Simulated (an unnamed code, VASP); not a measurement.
TaSi3 in VASP and in the unnamed code

```
Ta Si
1.0
     3.85559    0.00000    0.00000
     0.00000    3.85559    0.00000
     0.00000    0.00000    3.85559
Ta Si
1 3
Direct
  0.50000 0.50000 0.50000
  0.50000 0.00000 0.00000
  0.00000 0.50000 0.00000
  0.00000 0.00000 0.50000
```

Alike in both runs: functional PBEsol; k mesh 12 × 12 × 12; occupations gaussian, width 0.1 eV; no spin polarisation.

The unnamed code relaxed the structure, and its values are those at the end. VASP's run is a single point on that final structure, the one shown.

```csv
,VASP,unnamed code
version,VASP 6.6.1,unnamed code
potentials or method,"VASP PAW PBE potentials, release 64 (Ta_pv, Si)","scalar-relativistic, plane waves, PAW"
plane-wave cutoff (eV),520,420
valence electrons in the cell,23,25
```

The unnamed code gave:

| Quantity | Value |
| --- | --- |
| gap on the k mesh at the Fermi level (eV) | none |
| pressure (GPa) | 0.0 |

Question: Which values does VASP return?

Answer: gap on the k mesh at the Fermi level (eV): none; pressure (GPa): 0.2.

VASP's potentials were made for PBE, not for PBEsol. A gap of «none» marks a metal or a gap that the smearing closes. The functional is the same, so the differences come from potentials, cutoffs and numerics. VASP's potentials hold 23 valence electrons a cell and the unnamed code's 25, so a difference there can come from the potentials and not from the codes.

Neither program's run includes spin-orbit coupling.

Run times:

|  | VASP | unnamed code |
| --- | --- | --- |
| wall time | not given | 13 s |
| run on | 1 core | 1 thread |
| processor | Intel Xeon Platinum 8488C (Sapphire Rapids) | Arm Neoverse V2 |
| launch command | `mpirun -np 1 vasp_std > vasp.out` | `dft run input.yaml --threads 1 --pin off --max-ram 2560MiB --backend cpu --events-out ev --progress --plain --runs-dir out` |

Each time is that of a single run on a host shared with other jobs, which can slow it. The unnamed code's time covers its whole relaxation, of 3 steps. The unnamed code was a development build.
